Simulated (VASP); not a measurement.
Input of a VASP 6.6.1 run:

Contents of INCAR:

```
SYSTEM = H2CO2
  PREC = Accurate
  ENCUT = 520
  EDIFF = 1E-6
  ISMEAR = -1
  SIGMA = 0.02
  LREAL = Auto
  LASPH = .TRUE.
  NELM = 120
  ALGO = Normal
  ISIF = 2
  LWAVE = .FALSE.
  LCHARG = .FALSE.
  GGA = PE
  IVDW = 12
  NBANDS = 98
  GGA_COMPAT = .FALSE.
```

Contents of KPOINTS:

```
regular mesh
0
G
  1 1 1
  0 0 0
```

Contents of POSCAR:

```
H2CO2
1.0
    7.9581140000      0.0000000000      0.0000000000
    0.0000000000      7.9581140000      0.0000000000
    0.0000000000      0.0000000000      7.9581140000
O C H
16 8 16
Direct
    0.5237044858      0.8841290788      0.6677335861
    0.7000779330      0.9593102084      0.4616923055
    0.5168435637      0.1600002212     -0.0041718427
    0.3219732716      0.2473576026      0.1825809482
    1.0127650848      0.3269870223      0.3069320193
    1.0108425187      0.6086241037      0.2447564838
    0.7961811052      0.5276375785      0.8290532154
    0.6505812809      0.5157126425      0.5881669953
    0.0080295407      0.9054783583      0.9191248077
    0.2656031316      1.0054517942      0.8525889426
    0.3184045868      0.7407408338      0.2430224046
    0.3385475503      0.6049925900     -0.0026639478
    0.2751280014      0.5055092199      0.5387457380
    0.0800566566      0.3994413752      0.7189768832
    0.1470323245      0.8325088080      0.6152588415
    0.2295644420      1.0401836415      0.4306422351
    0.6068397613      1.0038056756      0.5805144284
    0.4655500034      0.2394537198      0.1285857428
    0.9429746797      0.4707271095      0.2701142507
    0.6544892420      0.5297234998      0.7416832682
    0.1502366013      0.9751431055      0.9597625769
    0.4011880202      0.6754238504      0.1183948860
    0.2154907557      0.3924422294      0.6414082533
    0.1253186371      0.9540577076      0.4904930992
    0.5784662044      0.7782371552      0.6296592384
    0.5723215325      1.1326301684      0.6307775938
    0.4091547319      0.0986414620     -0.0627284304
    0.5604091623      0.3091310328      0.1956996344
    1.1429341173      0.3406083401      0.2853188582
    0.8012702507      0.4542659228      0.2607276046
    0.9020478973      0.4823127691      0.7659226797
    0.5450788968      0.5670187685      0.8311642683
    0.0138098047      0.8458159810      0.8079049885
    0.1538555492      1.0323677193      1.0860613457
    0.1986777269      0.6961825377      0.2365133246
    0.5359561323      0.7211005020      0.1413651526
    0.2084790442      0.6115016699      0.5322240923
    0.2843512923      0.2730672117      0.6297848963
    0.2530876034      0.8788011833      0.6766678638
   -0.0058053956      0.9547613920      0.4623708582
```

Potentials or basis: VASP PAW PBE potentials, release 64 (O, C, H).

The run is started by

```bash
$ cat potpaw_PBE.64/O/POTCAR potpaw_PBE.64/C/POTCAR potpaw_PBE.64/H/POTCAR > POTCAR
$ mpirun -np 1 vasp_gam > vasp.out
```

(1) What does it give for the dispersion energy per atom?

(2) What does it give for the largest force?

(3) Estimate the band gap on the k mesh.

(4) Estimate the pressure.

Results:

(1) -0.046 eV.

(2) 2.945 eV/Å.

(3) 3.72 eV.

(4) -0.3 GPa.

Caveat: the k points lie up to 0.79 Å⁻¹ apart.

Time and hardware: the PBE+D3(BJ) single point behind this (40 atoms in its input) took 76 s on one MPI rank of Intel Xeon 8481C. The host was shared, so the time is rough.
